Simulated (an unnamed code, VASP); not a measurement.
# RuS2 in VASP and in the unnamed code

File INCAR:

```
SYSTEM = RuS2
ALGO = Normal
EDIFF = 1E-7
ENCUT = 520
GGA = PE
ISIF = 2
ISMEAR = -1
LASPH = .TRUE.
LCHARG = .FALSE.
LREAL = .FALSE.
LWAVE = .FALSE.
NBANDS = 64
NELM = 80
PREC = Accurate
SIGMA = 0.05
```

The input KPOINTS:

```
k-points
0
G
  5 5 5
  0 0 0
```

The input POSCAR:

```
RuS2
1.0
    5.6106000000      0.0000000000      0.0000000000
    0.0000000000      5.6106000000      0.0000000000
    0.0000000000      0.0000000000      5.6106000000
Ru S
4 8
Direct
    0.0000000000      0.5000000000      0.5000000000
    0.5000000000      0.5000000000      0.0000000000
    0.5000000000      0.0000000000      0.5000000000
    0.0000000000      0.0000000000      0.0000000000
    0.3883100000      0.1116900000      0.8883100000
    0.1116900000      0.8883100000      0.3883100000
    0.8883100000      0.3883100000      0.1116900000
    0.6116900000      0.6116900000      0.6116900000
    0.6116900000      0.8883100000      0.1116900000
    0.8883100000      0.1116900000      0.6116900000
    0.1116900000      0.6116900000      0.8883100000
    0.3883100000      0.3883100000      0.3883100000
```

input.yaml

```yaml
crystal:
  lattice:
    - [5.6106, 0.0, 0.0]
    - [0.0, 5.6106, 0.0]
    - [0.0, 0.0, 5.6106]
  atoms:
    - { symbol: Ru, position: [0.0, 0.5, 0.5] }
    - { symbol: Ru, position: [0.5, 0.5, 0.0] }
    - { symbol: Ru, position: [0.5, 0.0, 0.5] }
    - { symbol: Ru, position: [0.0, 0.0, 0.0] }
    - { symbol: S, position: [0.38831, 0.11169, 0.88831] }
    - { symbol: S, position: [0.11169, 0.88831, 0.38831] }
    - { symbol: S, position: [0.88831, 0.38831, 0.11169] }
    - { symbol: S, position: [0.61169, 0.61169, 0.61169] }
    - { symbol: S, position: [0.61169, 0.88831, 0.11169] }
    - { symbol: S, position: [0.88831, 0.11169, 0.61169] }
    - { symbol: S, position: [0.11169, 0.61169, 0.88831] }
    - { symbol: S, position: [0.38831, 0.38831, 0.38831] }
kpoints:
  mp_grid: { grid: [5, 5, 5] }
scf:
  occupations: { method: fermi_dirac, width: 0.05 }
hamiltonian:
  xc: pbe
  pseudopotentials: { kind: all_electron, lapw: { basis_error: 0.001 } }
output:
  forces: true
  stress: true
  eigenvalues: true
```

Alike in both runs: task single point; functional PBE; k mesh 5 × 5 × 5; occupations fermi-dirac, width 0.05 eV; no spin polarisation.

```csv
,VASP,unnamed code
version,VASP 6.6.1,unnamed code
potentials or method,"VASP PAW PBE potentials, release 64 (Ru_pv, S), cutoff 520 eV","all-electron LAPW, scalar-relativistic"
```

```tsv
	VASP	unnamed code	unnamed code less VASP
gap on the k mesh at the Fermi level (eV)	0.74	0.75	+0.003
least direct gap on the mesh (eV)	0.96	0.97	+0.003
pressure (GPa)	3.4	3.8	+0.33
rms of the force components (eV/Å)	0.098	0.122	+0.0231
```

Atom by atom the forces differ by 0.023 eV/Å (rms over components). The unnamed code ran all-electron here, and VASP with PAW potentials.

Time and hardware:

- unnamed code: 14 s of wall time on 8 threads of an Intel Xeon Platinum 8259CL (Skylake/Cascade Lake), started by `dft run input.yaml --threads 8 --pin off --max-ram 24576MiB --backend cpu --events-out ev --progress --plain --runs-dir out`.

Each run was timed once on a shared host, so it is rough. A time includes anything else that the run computed. The unnamed code was a development build. These times show the scale of the cost.
